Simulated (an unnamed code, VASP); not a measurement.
**Two plane-wave programs on BAs**

```
B As
1.0
     0.00000    2.48718    2.48718
     2.48718    0.00000    2.48718
     2.48718    2.48718    0.00000
B As
1 1
Direct
  0.00000 0.00000 0.00000
  0.25000 0.25000 0.25000
```

Alike in both runs: task relaxation of cell and atoms; functional PBE; k mesh 8 × 8 × 8; occupations gaussian, width 0.1 eV; no spin polarisation.

```csv
,VASP,unnamed code
version,VASP 6.6.1,unnamed code
potentials or method,"VASP PAW PBE potentials, release 64 (B, As_d)","scalar-relativistic, plane waves, PAW"
plane-wave cutoff (eV),560,420
valence electrons in the cell,18,18
```

The unnamed code gave:

```
gap on the k mesh at the Fermi level, each at its own relaxed structure (eV)  : 1.21
relaxed volume (Å³/atom)                                                      : 13.86
relaxed length of the cell vector where the two differ most in proportion (Å) : 3.397
```

Question: What did VASP give for the same quantities?

Answer: gap on the k mesh at the Fermi level, each at its own relaxed structure (eV): 1.22; relaxed volume (Å³/atom): 13.89; relaxed length of the cell vector where the two differ most in proportion (Å): 3.400.

Time and hardware:

- unnamed code: 8.7 s of wall time on 1 thread (processor not recorded), started by `dft run input.yaml --threads 1 --pin off --max-ram 1331MiB --backend cpu --events-out ev --progress --plain --runs-dir out`.

Each run was timed once on a host shared with other jobs, which can slow it. The unnamed code's time covers its whole relaxation, of 4 steps. The unnamed code was a development build.
